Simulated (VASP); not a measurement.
# ZnCu (Pm-3m) in VASP: notebook

Runs on ZnCu. Level: PBE. Tasks: relaxation of cell and atoms, single point.

Program: VASP 6.6.1. These are calculated values, not measurements. Logs are shortened: lines on timing, memory, paths and dates and some standing lists are left out, and cuts for length are marked.

## Step 1: The cell of the first run

The structure is cubic, space group Pm-3m (No. 221). Conventional cell: a = 2.945 Å, b = 2.945 Å, c = 2.945 Å, α = 90.00°, β = 90.00°, γ = 90.00°. Zn (site symmetry m-3m) has 8 Cu at 2.55 Å and 6 Zn at 2.94 Å within 3.4 Å. Cu (site symmetry m-3m) has 8 Zn at 2.55 Å and 6 Cu at 2.94 Å within 3.4 Å.

## Step 2: Relaxation of cell and atoms, PBE

Contents of INCAR:

```
SYSTEM = ZnCu
ALGO = Normal
EDIFF = 1E-7
EDIFFG = -0.01
ENCUT = 600
GGA = PE
GGA_COMPAT = .False.
IBRION = 2
ISIF = 3
ISMEAR = 0
LASPH = .True.
LCHARG = .False.
LREAL = .False.
LWAVE = .False.
NELM = 120
NELMIN = 4
NSW = 80
PREC = Accurate
SIGMA = 0.1
```

Contents of KPOINTS:

```
k-points
0
Gamma
  10 10 10
  0 0 0
```

Contents of POSCAR:

```
ZnCu
1.0
    2.9450000000      0.0000000000      0.0000000000
    0.0000000000      2.9450000000      0.0000000000
    0.0000000000      0.0000000000      2.9450000000
Zn Cu
1 1
Direct
    0.5000000000      0.5000000000      0.5000000000
    0.0000000000      0.0000000000      0.0000000000
```

Potentials or basis: VASP PAW PBE potentials, release 64 (Zn, Cu).

Started as:

```sh
> cat potpaw_PBE.64/Zn/POTCAR potpaw_PBE.64/Cu/POTCAR > POTCAR
> mpirun -np 1 vasp_std > vasp.out
```

OUTCAR:

```text
SYSTEM = ZnCu
   EDIFF = 1E-7
   EDIFFG = -0.01
   ENCUT = 600
   GGA = PE
   IBRION = 2
   ISIF = 3
   ISMEAR = 0
   LASPH = .True.
   LREAL = .False.
   NELM = 120
   NELMIN = 4
   NSW = 80
   PREC = Accurate

 ion  position               nearest neighbor table
   1  0.500  0.500  0.500-   2 2.55   2 2.55   2 2.55   2 2.55   2 2.55   2 2.55   2 2.55   2 2.55

   2  0.000  0.000  0.000-   1 2.55   1 2.55   1 2.55   1 2.55   1 2.55   1 2.55   1 2.55   1 2.55

  LATTYP: Found a simple cubic cell.
 ALAT       =     2.9450000000

  Lattice vectors:

 A1 = (   2.9450000000,   0.0000000000,   0.0000000000)
 A2 = (   0.0000000000,   2.9450000000,   0.0000000000)
 A3 = (   0.0000000000,   0.0000000000,   2.9450000000)

Analysis of symmetry for initial positions (statically):
=====================================================================
 Subroutine PRICEL returns:
 Original cell was already a primitive cell.

 Routine SETGRP: Setting up the symmetry group for a
 simple cubic supercell.

 Subroutine GETGRP returns: Found 48 space group operations
 (whereof 48 operations were pure point group operations)
 out of a pool of 48 trial point group operations.

The static configuration has the point symmetry O_h .

Analysis of symmetry for dynamics (positions and initial velocities):
=====================================================================
 Subroutine PRICEL returns:
 Original cell was already a primitive cell.

 Routine SETGRP: Setting up the symmetry group for a
 simple cubic supercell.

 Subroutine GETGRP returns: Found 48 space group operations
 (whereof 48 operations were pure point group operations)
 out of a pool of 48 trial point group operations.

The dynamic configuration has the point symmetry O_h .

 Subroutine INISYM returns: Found 48 space group operations
 (whereof 48 operations are pure point group operations),
 and found     1 'primitive' translations

----------------------------------------------------------------------------------------

                                     Primitive cell

  volume of cell :      25.5421

  direct lattice vectors                    reciprocal lattice vectors
     2.945000000  0.000000000  0.000000000     0.339558574  0.000000000  0.000000000
     0.000000000  2.945000000  0.000000000     0.000000000  0.339558574  0.000000000
     0.000000000  0.000000000  2.945000000     0.000000000  0.000000000  0.339558574

  length of vectors
     2.945000000  2.945000000  2.945000000     0.339558574  0.339558574  0.339558574

  position of ions in fractional coordinates (direct lattice)
     0.500000000  0.500000000  0.500000000
     0.000000000  0.000000000  0.000000000

  ion indices of the primitive-cell ions
   primitive index   ion index
                 1           1
                 2           2

----------------------------------------------------------------------------------------

 KPOINTS: k-points

Automatic generation of k-mesh.
 Grid dimensions read from file:
 generate k-points for:   10   10   10

 Generating k-lattice:

  Cartesian coordinates                     Fractional coordinates (reciprocal lattice)
     0.033955857  0.000000000  0.000000000     0.100000000  0.000000000  0.000000000
     0.000000000  0.033955857  0.000000000     0.000000000  0.100000000  0.000000000
     0.000000000  0.000000000  0.033955857     0.000000000  0.000000000  0.100000000

  Length of vectors
     0.033955857  0.033955857  0.033955857

  Shift w.r.t. Gamma in fractional coordinates (k-lattice)
     0.000000000  0.000000000  0.000000000

 Subroutine IBZKPT returns following result:
 ===========================================

 Found     56 irreducible k-points:

 Following reciprocal coordinates:
            Coordinates               Weight
  0.000000  0.000000  0.000000      1.000000
  0.100000  0.000000  0.000000      6.000000
  0.200000  0.000000  0.000000      6.000000
  0.300000  0.000000  0.000000      6.000000
  0.400000  0.000000  0.000000      6.000000
  0.500000  0.000000  0.000000      3.000000
[... 16 lines left out ...]
  0.200000  0.100000  0.100000     24.000000
  0.300000  0.100000  0.100000     24.000000
 [... further k-points ...]
   k-points           NKPTS =     56   k-points in BZ     NKDIM =     56   number of bands    NBANDS=     15
   number of dos      NEDOS =    301   number of ions     NIONS =      2
   total plane-waves  NPLWV =  13824
   dimension x,y,z NGX =    24 NGY =   24 NGZ =   24
   dimension x,y,z NGXF=    48 NGYF=   48 NGZF=   48
   ions per type =               1   1
   NGX,Y,Z   is equivalent  to a cutoff of  13.55, 13.55, 13.55 a.u.
   NGXF,Y,Z  is equivalent  to a cutoff of  27.10, 27.10, 27.10 a.u.
 SYSTEM =  ZnCu
   PREC   = accura    normal or accurate (medium, high low for compatibility)
   ISTART =      0    job   : 0-new  1-cont  2-samecut
   ICHARG =      2    charge: 1-file 2-atom 10-const
   ISPIN  =      1    spin polarized calculation?
   LNONCOLLINEAR =      F non collinear calculations
   LSORBIT =      F    spin-orbit coupling
   LASPH  =      T    aspherical Exc in radial PAW
   ENCUT  =  600.0 eV  44.10 Ry    6.64 a.u.   5.88  5.88  5.88*2*pi/ulx,y,z
   NELM   =    120;   NELMIN=  4; NELMDL= -5     # of ELM steps
   EDIFF  = 0.1E-06   stopping-criterion for ELM
   LREAL  =      F    real-space projection
   EDIFFG = -.1E-01   stopping-criterion for IOM
   NSW    =     80    number of steps for IOM
   IBRION =      2    ionic relax: 0-MD 1-quasi-New 2-CG
   NFREE  =      1    steps in history (QN), initial steepest desc. (CG)
   ISIF   =      3    stress and relaxation
   ISYM   =      2    0-nonsym 1-usesym 2-fastsym
   POTIM  = 0.5000    time-step for ionic-motion
   TEBEG  =    0.0;   TEEND  =   0.0 temperature during run
   PSTRESS=    0.0 pullay stress
   NELECT =      23.0000    total number of electrons
   NUPDOWN=      -1.0000    fix difference up-down
   EMIN   =  10.00;   EMAX   =-10.00  energy-range for DOS
   EFERMI =   0.00;   METHOD = LEGACY
   ISMEAR =     0;   SIGMA  =   0.10  broadening in eV -4-tet -1-fermi 0-gaus
   EFERMI_NEDOS =   21; number of points for ismear=-14 and -15
   IALGO  =     38    algorithm
   IMIX   =      4    mixing-type and parameters
     AMIX     =   0.40;   BMIX     =  1.00
     AMIX_MAG =   1.60;   BMIX_MAG =  1.00
  volume/ion in A,a.u.               =      12.77        86.18
  Fermi-wavevector in a.u.,A,eV,Ry     =   1.580880  2.987429 34.003415  2.499180
  Thomas-Fermi vector in A             =   2.681040
   LORBIT       =      0    0 simple, 1 ext, 2 COOP (PROOUT), +10 PAW based schemes
   GGA     = PE    functional components
   LHFCALC =     F    Hartree Fock is set to
   AEXX    =    0.0000 exact exchange contribution
   IVDW    =     0    specifies the selected vdW correction
   LEPSILON=     F    determine dielectric tensor
   LRPA    =     F    only Hartree local field effects (RPA)
 conjugate gradient relaxation of ions
 non-spin polarized calculation
 Gauss-broadening in eV      SIGMA  =   0.10
  energy-cutoff  :      600.00
  volume of cell :       25.54
 maximum number of plane-waves:       876
 NGX is ok and might be reduce to    24

--------------------------------------- Ionic step        1  -------------------------------------------

 number of electron      23.0000000 magnetization

 Free energy of the ion-electron system (eV)
  ---------------------------------------------------
  ext. energy  EPLUGINS =         0.00000000
  ---------------------------------------------------
  free energy    TOTEN  =        -5.00338360 eV

  energy without entropy =       -5.00058031  energy(sigma->0) =       -5.00198195

------------------------ aborting loop because EDIFF is reached ----------------------------------------

  FORCE on cell =-STRESS in cart. coord.  units (eV):
  Direction    XX          YY          ZZ          XY          YZ          ZX
  --------------------------------------------------------------------------------------
  -------------------------------------------------------------------------------------
  Total        0.4713500      0.4713500      0.4713500      0.0000000      0.0000000      0.0000000
  in kB       29.5663848     29.5663848     29.5663848      0.0000000      0.0000000      0.0000000
  external PRESSURE =      29.5663848 kB  Pullay stress =       0.0000000 kB

 VOLUME and BASIS-vectors are now :
 -----------------------------------------------------------------------------
  energy-cutoff  :      600.00
  volume of cell :       25.54
      direct lattice vectors                 reciprocal lattice vectors
     2.945000000  0.000000000  0.000000000     0.339558574  0.000000000  0.000000000
     0.000000000  2.945000000  0.000000000     0.000000000  0.339558574  0.000000000
     0.000000000  0.000000000  2.945000000     0.000000000  0.000000000  0.339558574
[... 37 lines left out ...]
 POSITION                                       TOTAL-FORCE (eV/Angst)
 -----------------------------------------------------------------------------------
      1.48924      1.48924      1.48924         0.000000      0.000000      0.000000
      0.00000      0.00000      0.00000        -0.000000     -0.000000      0.000000
 -----------------------------------------------------------------------------------
    total drift:                                0.000000      0.000000     -0.000000

  FREE ENERGIE OF THE ION-ELECTRON SYSTEM (eV)
  ---------------------------------------------------
  free  energy   TOTEN  =        -5.0079623364 eV

  energy  without entropy=       -5.0050511328  energy(sigma->0) =       -5.00650673

--------------------------------------- Ionic step        3  -------------------------------------------

 number of electron      23.0000025 magnetization

 Free energy of the ion-electron system (eV)
  ---------------------------------------------------
  ext. energy  EPLUGINS =         0.00000000
  ---------------------------------------------------
  free energy    TOTEN  =        -5.00885729 eV

  energy without entropy =       -5.00598510  energy(sigma->0) =       -5.00742120

 E-fermi :   5.4099     XC(G=0): -12.2689

 val. band max:        5.3766421824   @ k =   0.4000   0.4000   0.4000
 cond. band min:       5.5390517773   @ k =   0.3000   0.1000   0.1000
 fundamental gap:      0.1624095949
 Fermi energy:         5.4099349426

 k-point     1 :       0.0000    0.0000    0.0000
  band No.  band energies     occupation
      1      -4.8385      2.00000
      2      -2.4561      2.00000
      3      -2.4561      2.00000
      4      -1.7993      2.00000
      5      -1.7993      2.00000
      6      -1.7993      2.00000
      7       1.8043      2.00000
      8       1.8043      2.00000
      9       2.6222      2.00000
     10       2.6222      2.00000
     11       2.6222      2.00000
     12      11.4620      0.00000
     13      11.4620      0.00000
     14      11.4620      0.00000
     15      16.4227      0.00000
[... 397 lines left out ...]
 k-point    24 :       0.3000    0.1000    0.1000
  band No.  band energies     occupation
      1      -3.0705      2.00000
      2      -2.2727      2.00000
      3      -2.1279      2.00000
      4      -1.9384      2.00000
      5      -1.8380      2.00000
      6      -1.7712      2.00000
      7       1.7528      2.00000
      8       1.8062      2.00000
      9       2.2271      2.00000
     10       2.2776      2.00000
     11       2.5443      2.00000
     12       5.5391      0.06785
     13      12.0553      0.00000
     14      12.1487      0.00000
     15      19.0736      0.00000

 [... further k-points ...]
[... 5 lines left out ...]
  --------------------------------------------------------------------------------------
  -------------------------------------------------------------------------------------
  Total        0.0019847      0.0019847      0.0019847      0.0000000     -0.0000000     -0.0000000
  in kB        0.1215635      0.1215635      0.1215635      0.0000000     -0.0000000     -0.0000000
  external PRESSURE =       0.1215635 kB  Pullay stress =       0.0000000 kB

 VOLUME and BASIS-vectors are now :
 -----------------------------------------------------------------------------
  energy-cutoff  :      600.00
  volume of cell :       26.16
      direct lattice vectors                 reciprocal lattice vectors
     2.968496098  0.000000000  0.000000000     0.336870916 -0.000000000  0.000000000
     0.000000000  2.968496098  0.000000000    -0.000000000  0.336870916 -0.000000000
     0.000000000  0.000000000  2.968496098    -0.000000000 -0.000000000  0.336870916

 POSITION                                       TOTAL-FORCE (eV/Angst)
 -----------------------------------------------------------------------------------
      1.48425      1.48425      1.48425         0.000000      0.000000      0.000000
      0.00000      0.00000      0.00000        -0.000000     -0.000000      0.000000
 -----------------------------------------------------------------------------------
    total drift:                                0.000000      0.000000     -0.000000

  FREE ENERGIE OF THE ION-ELECTRON SYSTEM (eV)
  ---------------------------------------------------
  free  energy   TOTEN  =        -5.0088572933 eV

  energy  without entropy=       -5.0059850974  energy(sigma->0) =       -5.00742120

 reached required accuracy - stopping structural energy minimisation
```

It took 35 s on 1 thread of Intel Xeon 8481C, shared host; peak memory 0.16 GiB.

What came out:

* Free energy: -5.0089 eV
* Relaxed volume: 13.08 Å³/atom
* Relaxed cell: a = 2.968 Å, b = 2.968 Å, c = 2.968 Å, α = 90.00°, β = 90.00°, γ = 90.00°
* Space group after relaxing (to 0.1 Å): Pm-3m (No. 221)
* Energy gained by relaxing: 2.7 meV/atom
* Ionic steps: 3
* Pressure after relaxing: 0.0 GPa
* Band gap on the k mesh: zero (an odd number of electrons rules out a gap without spin polarisation)

The path:
```csv
step,energy change (eV),largest force (eV/Å),pressure (GPa),volume (Å³)
1,0.0000,0.0000,2.96,25.54
2,-0.0046,0.0000,-1.08,26.42
3,-0.0055,0.0000,0.01,26.16
```

Final structure:
```
Zn Cu
1.0
     2.96850    0.00000    0.00000
     0.00000    2.96850    0.00000
     0.00000    0.00000    2.96850
Zn Cu
1 1
Cartesian
  1.4842 1.4842 1.4842
  0.0000 0.0000 0.0000
```

## Step 3: Single point, PBE

This run uses another cell than the first one, of 12.11 Å³/atom.

Contents of INCAR:

```
SYSTEM = ZnCu
PREC = Accurate
ENCUT = 600
EDIFF = 1E-6
ISMEAR = 0
SIGMA = 0.1
LREAL = .False.
LASPH = .True.
NELM = 120
ALGO = Normal
ISIF = 2
LWAVE = .False.
LCHARG = .False.
GGA = PE
NBANDS = 18
GGA_COMPAT = .False.
```

Contents of KPOINTS:

```
Automatic mesh
0
Gamma
  10 10 10
  0 0 0
```

Contents of POSCAR:

```
ZnCu
1.0
    2.8932169084      0.0000000000      0.0000000000
    0.0000000000      2.8932169084      0.0000000000
    0.0000000000      0.0000000000      2.8932169084
Zn Cu
1 1
Direct
    0.5000000000      0.5000000000      0.5000000000
    0.0000000000      0.0000000000      0.0000000000
```

Potentials or basis: VASP PAW PBE potentials, release 64 (Zn, Cu).

Started as:

```sh
> cat potpaw_PBE.64/Zn/POTCAR potpaw_PBE.64/Cu/POTCAR > POTCAR
> mpirun -np 1 vasp_std > vasp.out
```

It took 13 s on 1 thread of Intel Xeon (Emerald Rapids), shared host; peak memory 0.16 GiB.

The run converged. Its results:

```
Free energy            : -4.9486 eV
Pressure               : 10.6 GPa
Band gap on the k mesh : zero (an odd number of electrons rules out a gap without spin polarisation)
```

Levels at points of the mesh, in eV from the Fermi level:
```tsv
k point	band 9	band 10	band 11	band 12	band 13	band 14	band 15	band 16
(0.00, 0.00, 0.00)	-2.97	-2.97	-2.97	6.28	6.28	6.28	11.46	11.46
(0.50, 0.00, 0.00)	-3.58	-3.58	-3.06	-2.20	12.05	12.05	12.66	12.66
(0.50, 0.50, 0.00)	-3.12	-2.72	-2.20	-2.20	1.85	2.18	14.38	15.82
(0.50, 0.50, 0.50)	-2.70	-2.70	4.11	4.33	4.33	4.33	4.54	4.54
```

Caveat: the cell stands under pressure.

[end of part 1 of 2]

The gap in the log of VASP goes by the Fermi energy; the results here count the filled bands.